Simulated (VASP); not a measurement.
# YN (Fm-3m) in VASP: single point with PBEsol

Aim: the single point of YN with PBEsol.

Everything below comes from runs of VASP 6.6.1. Logs are shortened: lines on timing, memory, paths and dates and some standing lists are left out, and cuts for length are marked.

## (1) The cell of the first run

The structure is cubic, space group Fm-3m (No. 225). The conventional cell has a = 4.836 Å, b = 4.836 Å, c = 4.836 Å, α = 90.00°, β = 90.00°, γ = 90.00°. Within 3.2 Å of Y (site symmetry m-3m) lie 6 N at 2.42 Å. Within 3.2 Å of N (site symmetry m-3m) lie 6 Y at 2.42 Å.

## (2) Single point, PBEsol

INCAR reads:

```
PREC = Accurate
ENCUT = 600
EDIFF = 1E-6
ISMEAR = 0
SIGMA = 0.01
LREAL = F
LASPH = T
NELM = 120
ALGO = Normal
ISIF = 2
LWAVE = F
LCHARG = F
GGA = PS
NBANDS = 15
GGA_COMPAT = F
```

KPOINTS reads:

```
regular mesh
0
Gamma
  12 12 12
```

POSCAR reads:

```
YN
1.0
    0.0000000000      2.4177759630      2.4177759630
    2.4177759630      0.0000000000      2.4177759630
    2.4177759630      2.4177759630      0.0000000000
Y N
1 1
Direct
    0.0000000000      0.0000000000      0.0000000000
    0.5000000000      0.5000000000      0.5000000000
```

Potentials or basis: VASP PAW PBE potentials, release 64 (Y_sv, N).

Command:

```sh
$ cat potpaw_PBE.64/Y_sv/POTCAR potpaw_PBE.64/N/POTCAR > POTCAR
$ mpirun -np 1 vasp_std > vasp.out
```

OUTCAR:

```text
PREC = Accurate
   ENCUT = 600
   EDIFF = 1E-6
   ISMEAR = 0
   LREAL = F
   LASPH = T
   NELM = 120
   ISIF = 2
   GGA = PS

 ion  position               nearest neighbor table
   1  0.000  0.000  0.000-   2 2.42   2 2.42   2 2.42   2 2.42   2 2.42   2 2.42
   2  0.500  0.500  0.500-   1 2.42   1 2.42   1 2.42   1 2.42   1 2.42   1 2.42

  LATTYP: Found a face centered cubic cell.
 ALAT       =     4.8355519260

  Lattice vectors:

 A1 = (   0.0000000000,   2.4177759630,   2.4177759630)
 A2 = (   2.4177759630,   0.0000000000,   2.4177759630)
 A3 = (   2.4177759630,   2.4177759630,   0.0000000000)

Analysis of symmetry for initial positions (statically):
=====================================================================
 Subroutine PRICEL returns:
 Original cell was already a primitive cell.

 Routine SETGRP: Setting up the symmetry group for a
 face centered cubic supercell.

 Subroutine GETGRP returns: Found 48 space group operations
 (whereof 48 operations were pure point group operations)
 out of a pool of 48 trial point group operations.

The static configuration has the point symmetry O_h .

Analysis of symmetry for dynamics (positions and initial velocities):
=====================================================================
 Subroutine PRICEL returns:
 Original cell was already a primitive cell.

 Routine SETGRP: Setting up the symmetry group for a
 face centered cubic supercell.

 Subroutine GETGRP returns: Found 48 space group operations
 (whereof 48 operations were pure point group operations)
 out of a pool of 48 trial point group operations.

The dynamic configuration has the point symmetry O_h .

 Subroutine INISYM returns: Found 48 space group operations
 (whereof 48 operations are pure point group operations),
 and found     1 'primitive' translations

----------------------------------------------------------------------------------------

                                     Primitive cell

  volume of cell :      28.2669

  direct lattice vectors                    reciprocal lattice vectors
     0.000000000  2.417775963  2.417775963    -0.206801626  0.206801626  0.206801626
     2.417775963  0.000000000  2.417775963     0.206801626 -0.206801626  0.206801626
     2.417775963  2.417775963  0.000000000     0.206801626  0.206801626 -0.206801626

  length of vectors
     3.419251558  3.419251558  3.419251558     0.358190923  0.358190923  0.358190923

  position of ions in fractional coordinates (direct lattice)
     0.000000000  0.000000000  0.000000000
     0.500000000  0.500000000  0.500000000

  ion indices of the primitive-cell ions
   primitive index   ion index
                 1           1
                 2           2

----------------------------------------------------------------------------------------

 KPOINTS: regular mesh

Automatic generation of k-mesh.
 Grid dimensions read from file:
 generate k-points for:   12   12   12

 Generating k-lattice:

  Cartesian coordinates                     Fractional coordinates (reciprocal lattice)
    -0.017233469  0.017233469  0.017233469     0.083333333  0.000000000  0.000000000
     0.017233469 -0.017233469  0.017233469     0.000000000  0.083333333  0.000000000
     0.017233469  0.017233469 -0.017233469     0.000000000  0.000000000  0.083333333

  Length of vectors
     0.029849244  0.029849244  0.029849244

  Shift w.r.t. Gamma in fractional coordinates (k-lattice)
     0.000000000  0.000000000  0.000000000

 Subroutine IBZKPT returns following result:
 ===========================================

 Found     72 irreducible k-points:

 Following reciprocal coordinates:
            Coordinates               Weight
  0.000000  0.000000  0.000000      1.000000
  0.083333  0.000000  0.000000      8.000000
  0.166667  0.000000  0.000000      8.000000
  0.250000  0.000000  0.000000      8.000000
  0.333333  0.000000  0.000000      8.000000
  0.416667  0.000000  0.000000      8.000000
[... 16 lines left out ...]
  0.500000  0.166667  0.000000     24.000000
 -0.416667  0.166667  0.000000     24.000000
 [... further k-points ...]
   k-points           NKPTS =     72   k-points in BZ     NKDIM =     72   number of bands    NBANDS=     15
   number of dos      NEDOS =    301   number of ions     NIONS =      2
   total plane-waves  NPLWV =  21952
   dimension x,y,z NGX =    28 NGY =   28 NGZ =   28
   dimension x,y,z NGXF=    56 NGYF=   56 NGZF=   56
   ions per type =               1   1
   NGX,Y,Z   is equivalent  to a cutoff of  13.61, 13.61, 13.61 a.u.
   NGXF,Y,Z  is equivalent  to a cutoff of  27.23, 27.23, 27.23 a.u.
 SYSTEM =  unknown system
   PREC   = accura    normal or accurate (medium, high low for compatibility)
   ISTART =      0    job   : 0-new  1-cont  2-samecut
   ICHARG =      2    charge: 1-file 2-atom 10-const
   ISPIN  =      1    spin polarized calculation?
   LNONCOLLINEAR =      F non collinear calculations
   LSORBIT =      F    spin-orbit coupling
   LASPH  =      T    aspherical Exc in radial PAW
   ENCUT  =  600.0 eV  44.10 Ry    6.64 a.u.   6.83  6.83  6.83*2*pi/ulx,y,z
   NELM   =    120;   NELMIN=  2; NELMDL= -5     # of ELM steps
   EDIFF  = 0.1E-05   stopping-criterion for ELM
   LREAL  =      F    real-space projection
   EDIFFG = 0.1E-04   stopping-criterion for IOM
   NSW    =      0    number of steps for IOM
   IBRION =     -1    ionic relax: 0-MD 1-quasi-New 2-CG
   NFREE  =      0    steps in history (QN), initial steepest desc. (CG)
   ISIF   =      2    stress and relaxation
   ISYM   =      2    0-nonsym 1-usesym 2-fastsym
   POTIM  = 0.5000    time-step for ionic-motion
   TEBEG  =    0.0;   TEEND  =   0.0 temperature during run
   PSTRESS=    0.0 pullay stress
   NELECT =      16.0000    total number of electrons
   NUPDOWN=      -1.0000    fix difference up-down
   EMIN   =  10.00;   EMAX   =-10.00  energy-range for DOS
   EFERMI =   0.00;   METHOD = LEGACY
   ISMEAR =     0;   SIGMA  =   0.01  broadening in eV -4-tet -1-fermi 0-gaus
   EFERMI_NEDOS =   21; number of points for ismear=-14 and -15
   IALGO  =     38    algorithm
   IMIX   =      4    mixing-type and parameters
     AMIX     =   0.40;   BMIX     =  1.00
     AMIX_MAG =   1.60;   BMIX_MAG =  1.00
  volume/ion in A,a.u.               =      14.13        95.38
  Fermi-wavevector in a.u.,A,eV,Ry     =   1.354219  2.559102 24.951833  1.833908
  Thomas-Fermi vector in A             =   2.481409
   LORBIT       =      0    0 simple, 1 ext, 2 COOP (PROOUT), +10 PAW based schemes
   GGA     = PS    functional components
   LHFCALC =     F    Hartree Fock is set to
   AEXX    =    0.0000 exact exchange contribution
   IVDW    =     0    specifies the selected vdW correction
   LEPSILON=     F    determine dielectric tensor
   LRPA    =     F    only Hartree local field effects (RPA)
 non-spin polarized calculation
 Gauss-broadening in eV      SIGMA  =   0.01
  energy-cutoff  :      600.00
  volume of cell :       28.27
 maximum number of plane-waves:       960
   NGX = 13   NGY = 13   NGZ = 13

 number of electron      16.0000001 magnetization

 Free energy of the ion-electron system (eV)
  ---------------------------------------------------
  ext. energy  EPLUGINS =         0.00000000
  ---------------------------------------------------
  free energy    TOTEN  =       -19.13060497 eV

  energy without entropy =      -19.13060489  energy(sigma->0) =      -19.13060493

 E-fermi :   4.2287     XC(G=0): -11.6070

 val. band max:        4.2050659318   @ k =   0.0000   0.0000   0.0000
 cond. band min:       4.2522422016   @ k =   0.5000   0.5000   0.0000
 fundamental gap:      0.0471762698
 Fermi energy:         4.2286538539

 k-point     1 :       0.0000    0.0000    0.0000
  band No.  band energies     occupation
      1     -36.3471      2.00000
      2     -15.9852      2.00000
      3     -15.9852      2.00000
      4     -15.9852      2.00000
      5      -8.7462      2.00000
      6       4.2051      1.99915
      7       4.2051      1.99915
      8       4.2051      1.99915
      9       7.3473      0.00000
     10       7.3473      0.00000
     11       7.3473      0.00000
     12       8.5841      0.00000
     13       9.4386      0.00000
     14       9.4386      0.00000
     15      15.0056      0.00000

 k-point     2 :       0.0833    0.0000    0.0000
  band No.  band energies     occupation
      1     -36.3377      2.00000
      2     -16.0880      2.00000
      3     -15.9916      2.00000
      4     -15.9916      2.00000
      5      -8.6077      2.00000
      6       3.7378      2.00000
      7       3.9457      2.00000
      8       3.9457      2.00000
      9       7.4078      0.00000
     10       7.5288      0.00000
     11       7.5288      0.00000
     12       9.0005      0.00000
     13       9.8175      0.00000
     14       9.8175      0.00000
     15      15.4889      0.00000

 k-point     3 :       0.1667    0.0000    0.0000
  band No.  band energies     occupation
      1     -36.3121      2.00000
      2     -16.3537      2.00000
      3     -16.0089      2.00000
      4     -16.0089      2.00000
      5      -8.2401      2.00000
      6       2.7471      2.00000
      7       3.3719      2.00000
      8       3.3719      2.00000
      9       7.5545      0.00000
     10       8.0212      0.00000
     11       8.0212      0.00000
     12       9.9635      0.00000
     13      10.7731      0.00000
     14      10.7731      0.00000
     15      16.7365      0.00000
[... 343 lines left out ...]
 k-point    23 :       0.5000    0.1667    0.0000
  band No.  band energies     occupation
      1     -36.1942      2.00000
      2     -17.1199      2.00000
      3     -16.2537      2.00000
      4     -16.1503      2.00000
      5      -7.1835      2.00000
      6       0.6842      2.00000
      7       2.1174      2.00000
      8       2.2806      2.00000
      9       8.1369      0.00000
     10      10.4142      0.00000
     11      11.0908      0.00000
     12      12.4922      0.00000
     13      13.8155      0.00000
     14      14.8914      0.00000
     15      17.3472      0.00000

 k-point    24 :      -0.4167    0.1667    0.0000
  band No.  band energies     occupation
      1     -36.1918      2.00000
      2     -17.1363      2.00000
      3     -16.2943      2.00000
      4     -16.1211      2.00000
      5      -7.1072      2.00000
      6       0.5463      2.00000
      7       2.0638      2.00000
      8       2.2135      2.00000
      9       9.1876      0.00000
     10       9.6811      0.00000
     11      10.6113      0.00000
     12      12.5686      0.00000
     13      14.6494      0.00000
     14      14.8009      0.00000
     15      17.3521      0.00000

 [... further k-points ...]

------------------------ aborting loop because EDIFF is reached ----------------------------------------

  FORCE on cell =-STRESS in cart. coord.  units (eV):
  Direction    XX          YY          ZZ          XY          YZ          ZX
  --------------------------------------------------------------------------------------
  -------------------------------------------------------------------------------------
  Total        0.3581291      0.3581291      0.3581291      0.0000000     -0.0000000     -0.0000000
  in kB       20.2988807     20.2988807     20.2988807      0.0000000     -0.0000000     -0.0000000
  external PRESSURE =      20.2988807 kB  Pullay stress =       0.0000000 kB

 VOLUME and BASIS-vectors are now :
 -----------------------------------------------------------------------------
  energy-cutoff  :      600.00
  volume of cell :       28.27
      direct lattice vectors                 reciprocal lattice vectors
     0.000000000  2.417775963  2.417775963    -0.206801626  0.206801626  0.206801626
     2.417775963  0.000000000  2.417775963     0.206801626 -0.206801626  0.206801626
     2.417775963  2.417775963  0.000000000     0.206801626  0.206801626 -0.206801626

 POSITION                                       TOTAL-FORCE (eV/Angst)
 -----------------------------------------------------------------------------------
      0.00000      0.00000      0.00000         0.000000     -0.000000     -0.000000
      2.41778      2.41778      2.41778        -0.000000      0.000000      0.000000
 -----------------------------------------------------------------------------------
    total drift:                                0.000000      0.000000      0.000000

  FREE ENERGIE OF THE ION-ELECTRON SYSTEM (eV)
  ---------------------------------------------------
  free  energy   TOTEN  =       -19.1306049678 eV

  energy  without entropy=      -19.1306048927  energy(sigma->0) =      -19.13060493
```

Run time: 30 s. Hardware: 1 thread of Intel Xeon Platinum 8259CL at 2.50GHz (Skylake/Cascade Lake), shared host; peak memory 0.2 GiB.

What came out:

* Free energy: -19.1306 eV
* Pressure: 2.0 GPa
* Band gap on the k mesh: 0.05 eV (least direct gap 0.41 eV)

Levels at points of the mesh, in eV from the valence-band top:
```tsv
k point	band 4	band 5	band 6	band 7	band 8	band 9	band 10	band 11	band 12	band 13
(0.00, 0.00, 0.00)	-20.19	-12.95	0.00	0.00	0.00	3.14	3.14	3.14	4.38	5.23
(0.50, 0.00, 0.00)	-20.28	-10.99	-4.23	-2.36	-2.36	5.86	6.57	6.57	6.84	10.59
(0.50, 0.50, 0.00)	-20.56	-12.52	-1.44	-0.36	-0.36	0.05	7.07	7.58	8.21	8.21
```

Caveat: semilocal functionals underestimate gaps, and a narrow one can read as zero; the PAW data sets were made with another functional, which shifts forces and pressure a little. A k mesh can miss the band edges.
